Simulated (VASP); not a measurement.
# Al8H in VASP: a series of runs

The runs below take Al8H through single point, with PBE.

Program: VASP 6.6.1. These are calculated values, not measurements. Logs are shortened: lines on timing, memory, paths and dates and some standing lists are left out, and cuts for length are marked.

## 1. The cell of the first run

The cell holds a slab with vacuum, 18 atoms: a = 5.714 Å, b = 8.080 Å, c = 22.243 Å, α = 90.00°, β = 90.00°, γ = 90.00°.

## 2. Single point, PBE

Input file INCAR:

```
SYSTEM = Al8H
ALGO = Normal
DIPOL = 0.5 0.5 0.292
EDIFF = 1E-6
ENCUT = 520
GGA = PE
IDIPOL = 3
ISIF = 2
ISMEAR = 0
LASPH = .True.
LCHARG = .False.
LDIPOL = .True.
LREAL = Auto
LWAVE = .False.
NBANDS = 40
NELM = 100
PREC = Accurate
SIGMA = 0.1
```

Input file KPOINTS:

```
k-points
0
Gamma
  5 4 1
  0 0 0
```

Input file POSCAR:

```
Al8H
1.0
    5.7135165837      0.0000000000      0.0000000000
    0.0000000000      8.0801326415      0.0000000000
    0.0000000000      0.0000000000     22.2432786975
Al H
16 2
Direct
    0.2500000000      0.2500000000      0.1798296040
    0.2500000000      0.7500000000      0.1798296040
    0.7500000000      0.2500000000      0.1798296040
    0.7500000000      0.7500000000      0.1798296040
    0.0000000000      0.0000000000      0.2440458181
    0.0000000000      0.5000000000      0.2440458181
    0.5000000000      0.0000000000      0.2440458181
    0.5000000000      0.5000000000      0.2440458181
    0.2500000000      0.2500000000      0.3102598702
    0.2500000000      0.7500000000      0.3102598702
    0.7500000000      0.2500000000      0.3102598702
    0.7500000000      0.7500000000      0.3102598702
    0.0000000000      0.0000000000      0.3705963860
    0.0000000000      0.5000000000      0.3705963860
    0.5000000000      0.0000000000      0.3705963860
    0.5000000000      0.5000000000      0.3705963860
    0.2500000000      0.1355835614      0.4195999531
    0.2500000000      0.3644164386      0.4195999531
```

Potentials or basis: VASP PAW PBE potentials, release 64 (Al, H).

Started as:

```sh
cat potpaw_PBE.64/Al/POTCAR potpaw_PBE.64/H/POTCAR > POTCAR
mpirun -np 1 vasp_std > vasp.out
```

OUTCAR:

```text
SYSTEM = Al8H
   EDIFF = 1E-6
   ENCUT = 520
   GGA = PE
   ISIF = 2
   ISMEAR = 0
   LASPH = .True.
   LREAL = Auto
   NELM = 100
   PREC = Accurate

 ion  position               nearest neighbor table
   1  0.250  0.250  0.180-   3 2.86   3 2.86   6 2.86   7 2.86   8 2.86   5 2.86   9 2.90
   2  0.250  0.750  0.180-   4 2.86   4 2.86   6 2.86   7 2.86   8 2.86   5 2.86  10 2.90
   3  0.750  0.250  0.180-   1 2.86   1 2.86   6 2.86   7 2.86   8 2.86   5 2.86  11 2.90
   4  0.750  0.750  0.180-   2 2.86   2 2.86   6 2.86   7 2.86   8 2.86   5 2.86  12 2.90
   5  0.000  0.000  0.244-  13 2.81   7 2.86   7 2.86   4 2.86   1 2.86   2 2.86   3 2.86  11 2.88
                            12 2.88   9 2.88  10 2.88
   6  0.000  0.500  0.244-  14 2.81   8 2.86   8 2.86   4 2.86   1 2.86   2 2.86   3 2.86  11 2.88
                            12 2.88   9 2.88  10 2.88
   7  0.500  0.000  0.244-  15 2.81   5 2.86   5 2.86   4 2.86   1 2.86   2 2.86   3 2.86  11 2.88
                            12 2.88   9 2.88  10 2.88
   8  0.500  0.500  0.244-  16 2.81   6 2.86   6 2.86   4 2.86   1 2.86   2 2.86   3 2.86  11 2.88
                            12 2.88   9 2.88  10 2.88
   9  0.250  0.250  0.310-  13 2.81  14 2.81  15 2.81  16 2.81  11 2.86  11 2.86   7 2.88   8 2.88
                             5 2.88   6 2.88   1 2.90
  10  0.250  0.750  0.310-  13 2.81  14 2.81  15 2.81  16 2.81  12 2.86  12 2.86   7 2.88   8 2.88
                             5 2.88   6 2.88   2 2.90
  11  0.750  0.250  0.310-  13 2.81  14 2.81  15 2.81  16 2.81   9 2.86   9 2.86   7 2.88   8 2.88
[... 7 lines left out ...]
  15  0.500  0.000  0.371-  17 2.10  10 2.81  11 2.81  12 2.81   9 2.81   7 2.81  13 2.86  13 2.86

  16  0.500  0.500  0.371-  18 2.10  10 2.81  11 2.81  12 2.81   9 2.81   8 2.81  14 2.86  14 2.86

  17  0.250  0.136  0.420-  13 2.10  15 2.10
  18  0.250  0.364  0.420-  14 2.10  16 2.10

  LATTYP: Found a simple orthorhombic cell.
 ALAT       =     5.7135165837
 B/A-ratio  =     1.4142135624
 C/A-ratio  =     3.8930977747

  Lattice vectors:

 A1 = (   5.7135165837,   0.0000000000,   0.0000000000)
 A2 = (   0.0000000000,   8.0801326415,   0.0000000000)
 A3 = (   0.0000000000,   0.0000000000,  22.2432786975)

Analysis of symmetry for initial positions (statically):
=====================================================================
 Subroutine PRICEL returns:
 Original cell was already a primitive cell.

 Routine SETGRP: Setting up the symmetry group for a
 simple orthorhombic supercell.

 Subroutine GETGRP returns: Found  4 space group operations
 (whereof  1 operations were pure point group operations)
 out of a pool of  8 trial point group operations.

The static configuration has the point symmetry C_1 .
 The point group associated with its full space group is C_2v.

Analysis of symmetry for dynamics (positions and initial velocities):
=====================================================================
 Subroutine PRICEL returns:
 Original cell was already a primitive cell.

 Routine SETGRP: Setting up the symmetry group for a
 simple orthorhombic supercell.

 Subroutine GETGRP returns: Found  4 space group operations
 (whereof  1 operations were pure point group operations)
 out of a pool of  8 trial point group operations.

The dynamic configuration has the point symmetry C_1 .
 The point group associated with its full space group is C_2v.

 Subroutine INISYM returns: Found  4 space group operations
 (whereof  1 operations are pure point group operations),
 and found     1 'primitive' translations

----------------------------------------------------------------------------------------

                                     Primitive cell

  volume of cell :    1026.8826

  direct lattice vectors                    reciprocal lattice vectors
     5.713516584  0.000000000  0.000000000     0.175023558  0.000000000  0.000000000
     0.000000000  8.080132642  0.000000000     0.000000000  0.123760345  0.000000000
     0.000000000  0.000000000 22.243278697     0.000000000  0.000000000  0.044957401

  length of vectors
     5.713516584  8.080132642 22.243278697     0.175023558  0.123760345  0.044957401

  position of ions in fractional coordinates (direct lattice)
     0.250000000  0.250000000  0.179829604
     0.250000000  0.750000000  0.179829604
     0.750000000  0.250000000  0.179829604
     0.750000000  0.750000000  0.179829604
     0.000000000  0.000000000  0.244045818
     0.000000000  0.500000000  0.244045818
[... 10 lines left out ...]
     0.250000000  0.135583561  0.419599953
     0.250000000  0.364416439  0.419599953

[... 34 lines left out ...]
     0.000000000  0.000000000  0.044957401     0.000000000  0.000000000  1.000000000

  Length of vectors
     0.035004712  0.030940086  0.044957401

  Shift w.r.t. Gamma in fractional coordinates (k-lattice)
     0.000000000  0.000000000  0.000000000

 Subroutine IBZKPT returns following result:
 ===========================================

 Found      9 irreducible k-points:

 Following reciprocal coordinates:
            Coordinates               Weight
  0.000000  0.000000  0.000000      1.000000
  0.200000  0.000000  0.000000      2.000000
  0.400000  0.000000  0.000000      2.000000
  0.000000  0.250000  0.000000      2.000000
  0.200000  0.250000  0.000000      4.000000
  0.400000  0.250000  0.000000      4.000000
  0.000000  0.500000  0.000000      1.000000
  0.200000  0.500000  0.000000      2.000000
  0.400000  0.500000  0.000000      2.000000
   k-points           NKPTS =      9   k-points in BZ     NKDIM =      9   number of bands    NBANDS=     40
   number of dos      NEDOS =    301   number of ions     NIONS =     18
   total plane-waves  NPLWV = 423360
   dimension x,y,z NGX =    42 NGY =   60 NGZ =  168
   dimension x,y,z NGXF=    84 NGYF=  120 NGZF=  336
   ions per type =              16   2
   NGX,Y,Z   is equivalent  to a cutoff of  12.22, 12.34, 12.56 a.u.
   NGXF,Y,Z  is equivalent  to a cutoff of  24.44, 24.69, 25.11 a.u.
 SYSTEM =  Al8H
   PREC   = accura    normal or accurate (medium, high low for compatibility)
   ISTART =      0    job   : 0-new  1-cont  2-samecut
   ICHARG =      2    charge: 1-file 2-atom 10-const
   ISPIN  =      1    spin polarized calculation?
   LNONCOLLINEAR =      F non collinear calculations
   LSORBIT =      F    spin-orbit coupling
   LASPH  =      T    aspherical Exc in radial PAW
   ENCUT  =  520.0 eV  38.22 Ry    6.18 a.u.  10.62 15.02 41.36*2*pi/ulx,y,z
   NELM   =    100;   NELMIN=  2; NELMDL= -5     # of ELM steps
   EDIFF  = 0.1E-05   stopping-criterion for ELM
   LREAL  =      T    real-space projection
   EDIFFG = 0.1E-04   stopping-criterion for IOM
   NSW    =      0    number of steps for IOM
   IBRION =     -1    ionic relax: 0-MD 1-quasi-New 2-CG
   NFREE  =      0    steps in history (QN), initial steepest desc. (CG)
   ISIF   =      2    stress and relaxation
   ISYM   =      2    0-nonsym 1-usesym 2-fastsym
   POTIM  = 0.5000    time-step for ionic-motion
   TEBEG  =    0.0;   TEEND  =   0.0 temperature during run
   PSTRESS=    0.0 pullay stress
   NELECT =      50.0000    total number of electrons
   NUPDOWN=      -1.0000    fix difference up-down
   EMIN   =  10.00;   EMAX   =-10.00  energy-range for DOS
   EFERMI =   0.00;   METHOD = LEGACY
   ISMEAR =     0;   SIGMA  =   0.10  broadening in eV -4-tet -1-fermi 0-gaus
   EFERMI_NEDOS =   21; number of points for ismear=-14 and -15
   IALGO  =     38    algorithm
   IMIX   =      4    mixing-type and parameters
     AMIX     =   0.40;   BMIX     =  1.00
     AMIX_MAG =   1.60;   BMIX_MAG =  1.00
  volume/ion in A,a.u.               =      57.05       384.99
  Fermi-wavevector in a.u.,A,eV,Ry     =   0.597803  1.129683  4.862288  0.357368
  Thomas-Fermi vector in A             =   1.648667
   LORBIT       =      0    0 simple, 1 ext, 2 COOP (PROOUT), +10 PAW based schemes
   GGA     = PE    functional components
   LHFCALC =     F    Hartree Fock is set to
   AEXX    =    0.0000 exact exchange contribution
   IVDW    =     0    specifies the selected vdW correction
   LEPSILON=     F    determine dielectric tensor
   LRPA    =     F    only Hartree local field effects (RPA)
 non-spin polarized calculation
 Gauss-broadening in eV      SIGMA  =   0.10
  energy-cutoff  :      520.00
  volume of cell :     1026.88
 maximum number of plane-waves:     27706
   NGX = 21   NGY = 31   NGZ = 83

 dipolmoment           0.000000      0.000000     -0.174997 electrons x Angstroem

 number of electron      49.9999998 magnetization

 dipolmoment           0.000000      0.000000      0.040949 electrons x Angstroem

 Free energy of the ion-electron system (eV)
  ---------------------------------------------------
  ext. energy  EPLUGINS =         0.00000000
  ---------------------------------------------------
  free energy    TOTEN  =       -60.03379119 eV

  energy without entropy =      -59.99424971  energy(sigma->0) =      -60.01402045

 E-fermi :  -0.9266     XC(G=0):  -3.6064

 val. band max:       -0.9659207995   @ k =   0.2000   0.2500   0.0000
 cond. band min:      -0.9124700911   @ k =   0.4000   0.2500   0.0000
 fundamental gap:      0.0534507084
 Fermi energy:        -0.9265567795

 k-point     1 :       0.0000    0.0000    0.0000
  band No.  band energies     occupation
      1     -11.1951      2.00000
      2      -9.0504      2.00000
      3      -9.0348      2.00000
      4      -8.8369      2.00000
      5      -7.0344      2.00000
      6      -6.8084      2.00000
[... 349 lines left out ...]
     36       1.6547      0.00000
     37       2.1391      0.00000
 [bands above 37 left out]

------------------------ aborting loop because EDIFF is reached ----------------------------------------

 vacuum level on the upper side and lower side of the slab       (xc-potential included)         0.067        -0.089

  FORCE on cell =-STRESS in cart. coord.  units (eV):
  Direction    XX          YY          ZZ          XY          YZ          ZX
  --------------------------------------------------------------------------------------
  -------------------------------------------------------------------------------------
  Total      -11.5470724     -4.6375216     -3.0911370      0.0000000      0.0000000      0.0000000
  in kB      -18.0161374     -7.2356199     -4.8228976      0.0000000      0.0000000      0.0000000
  external PRESSURE =     -10.0248850 kB  Pullay stress =       0.0000000 kB

 VOLUME and BASIS-vectors are now :
 -----------------------------------------------------------------------------
  energy-cutoff  :      520.00
  volume of cell :     1026.88
      direct lattice vectors                 reciprocal lattice vectors
     5.713516584  0.000000000  0.000000000     0.175023558  0.000000000  0.000000000
     0.000000000  8.080132642  0.000000000     0.000000000  0.123760345  0.000000000
     0.000000000  0.000000000 22.243278697     0.000000000  0.000000000  0.044957401

 POSITION                                       TOTAL-FORCE (eV/Angst)
 -----------------------------------------------------------------------------------
      1.42838      2.02003      4.00000         0.000000      0.000000      0.190469
      1.42838      6.06010      4.00000         0.000000      0.000000      0.268594
      4.28514      2.02003      4.00000         0.000000      0.000000      0.283331
      4.28514      6.06010      4.00000         0.000000      0.000000      0.248843
      0.00000      0.00000      5.42838        -0.164890      0.016860     -0.248124
      0.00000      4.04007      5.42838        -0.164890     -0.016860     -0.248124
[... 10 lines left out ...]
      1.42838      1.09553      9.33328         0.000000     -0.619978     -0.702042
      1.42838      2.94453      9.33328         0.000000      0.619978     -0.702042
 -----------------------------------------------------------------------------------
    total drift:                               -0.000000     -0.000000     -0.012838

  FREE ENERGIE OF THE ION-ELECTRON SYSTEM (eV)
  ---------------------------------------------------
  free  energy   TOTEN  =       -60.0337911927 eV

  energy  without entropy=      -59.9942497131  energy(sigma->0) =      -60.01402045

 vacuum level on the upper side and lower side of the slab         3.288         3.128
```

Wall time 20 min (1 thread of Intel Xeon Platinum 8259CL at 2.50GHz (Skylake/Cascade Lake), shared host); peak memory 0.89 GiB.

What came out:

| Property | Result |
| --- | --- |
| Free energy | -60.0338 eV |
| Largest force | 0.937 eV/Å |
| Band gap on the k mesh | zero (bands 25 and 26 overlap by 0.65 eV) |

Forces in eV/Å, atoms in the order of the input:
```
Al   0.000  0.000  0.190
Al   0.000  0.000  0.269
Al   0.000  0.000  0.283
Al   0.000  0.000  0.249
Al  -0.165  0.017 -0.248
Al  -0.165 -0.017 -0.248
Al   0.165  0.017 -0.248
Al   0.165 -0.017 -0.248
Al   0.000  0.000 -0.345
Al   0.000  0.000  0.446
Al   0.000  0.000  0.117
Al   0.000  0.000 -0.138
Al   0.047  0.238  0.331
Al   0.047 -0.238  0.331
Al  -0.047  0.238  0.331
Al  -0.047 -0.238  0.331
H    0.000 -0.620 -0.702
H    0.000  0.620 -0.702
```

## 3. Single point, PBE

Input file INCAR:

```
SYSTEM = Al8H
  ALGO = Normal
  DIPOL = 0.5 0.5 0.295
  EDIFF = 1E-6
  ENCUT = 520
  GGA = PE
  IDIPOL = 3
  ISIF = 2
  ISMEAR = 0
  LASPH = .TRUE.
  LCHARG = .TRUE.
  LDIPOL = .TRUE.
  LELF = .TRUE.
  LREAL = Auto
  LVACPOTAV = .TRUE.
  LVHAR = .TRUE.
  LWAVE = .FALSE.
  NBANDS = 40
  NELM = 100
  PREC = Accurate
  SIGMA = 0.1
```

Input file KPOINTS:

```
k-points
0
G
  5 4 1
  0 0 0
```

Edit POSCAR of step 2 so:

```diff
@@ -24,3 +24,3 @@
     0.5000000000      0.5000000000      0.3705963860
-    0.2500000000      0.1355835614      0.4195999531
-    0.2500000000      0.3644164386      0.4195999531
+    0.2500000000      0.1355835614      0.4483726897
+    0.2500000000      0.3644164386      0.4483726897
```

Potentials or basis: VASP PAW PBE potentials, release 64 (Al, H).

Started as:

```sh
cat potpaw_PBE.64/Al/POTCAR potpaw_PBE.64/H/POTCAR > POTCAR
mpirun -np 1 vasp_std > vasp.out
```

Run time: 19 min. Hardware: 1 thread of Intel Xeon Platinum 8259CL at 2.50GHz (Skylake/Cascade Lake), shared host; peak memory 0.89 GiB.

Results (log left out):

| Property | Result |
| --- | --- |
| Free energy | -58.9243 eV |
| Largest force | 0.952 eV/Å |
| Band gap on the k mesh | zero (bands 25 and 26 overlap by 0.59 eV) |

Forces in eV/Å, atoms in the order of the input:
```
Al   0.000  0.000  0.215
Al   0.000  0.000  0.200
Al   0.000  0.000  0.130
Al   0.000  0.000  0.216
Al  -0.171  0.000 -0.242
Al  -0.171  0.000 -0.242
Al   0.171  0.000 -0.242
Al   0.171  0.000 -0.242
Al   0.000  0.000 -0.235
Al   0.000  0.000  0.232
Al   0.000  0.000  0.029
Al   0.000  0.000 -0.060
Al   0.092  0.236  0.503
Al   0.092 -0.236  0.503
Al  -0.092  0.236  0.503
Al  -0.092 -0.236  0.503
H    0.000  0.352 -0.885
H    0.000 -0.352 -0.885
```

Levels at points of the mesh, in eV from the Fermi level:
| k point | band 22 | band 23 | band 24 | band 25 | band 26 | band 27 | band 28 | band 29 |
| --- | --- | --- | --- | --- | --- | --- | --- | --- |
| (0.00, 0.00, 0.00) | -0.94 | -0.74 | -0.69 | -0.42 | -0.11 | -0.02 | 0.09 | 0.43 |
| (0.00, 0.50, 0.00) | -0.93 | -0.87 | -0.87 | -0.49 | 0.01 | 0.27 | 0.28 | 0.39 |

The gap in the log of VASP goes by the Fermi energy; the results here count the filled bands.